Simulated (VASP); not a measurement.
A run of VASP 6.6.1 is set up as follows.

File INCAR:

```
ALGO     = Normal         # electronic algorithm
EDIFF    = 1E-6           # SCF threshold, eV
ENCUT    = 520            # plane-wave cutoff, eV
GGA      = PE             # functional
ISIF     = 2              # what is computed and relaxed
ISMEAR   = -1             # smearing method
LASPH    = True           # aspherical terms in the spheres
LCHARG   = False          # write CHGCAR
LREAL    = False          # projectors in reciprocal space
LWAVE    = False          # write WAVECAR
NBANDS   = 9              # bands
NELM     = 60             # most SCF steps
PREC     = Accurate       # precision mode
SIGMA    = 0.03           # smearing width, eV
```

KPOINTS

```
k-points
0
Gamma
  16 16 16
```

The input POSCAR:

```
O
1.0
    0.0000000000      1.5756035886      1.5756035886
    1.5756035886      0.0000000000      1.5756035886
    1.5756035886      1.5756035886      0.0000000000
O
1
Direct
    0.0000000000      0.0000000000      0.0000000000
```

Potentials or basis: VASP PAW PBE potentials, release 64 (O).

Run with:

```console
$ cat potpaw_PBE.64/O/POTCAR > POTCAR
$ mpirun -np 1 vasp_std > vasp.out
```

Q: What does it give for the band gap on the k mesh?

A: Zero (band 3 reaches 4.07 eV, above the bottom of band 4 at 0.61 eV).

Q: Estimate the pressure.

A: 2.5 GPa.

Cost: the PBE single point behind this took 5.1 s (wall time) on one MPI rank of AMD EPYC 9R14 (Zen 4). The host was shared with other jobs.
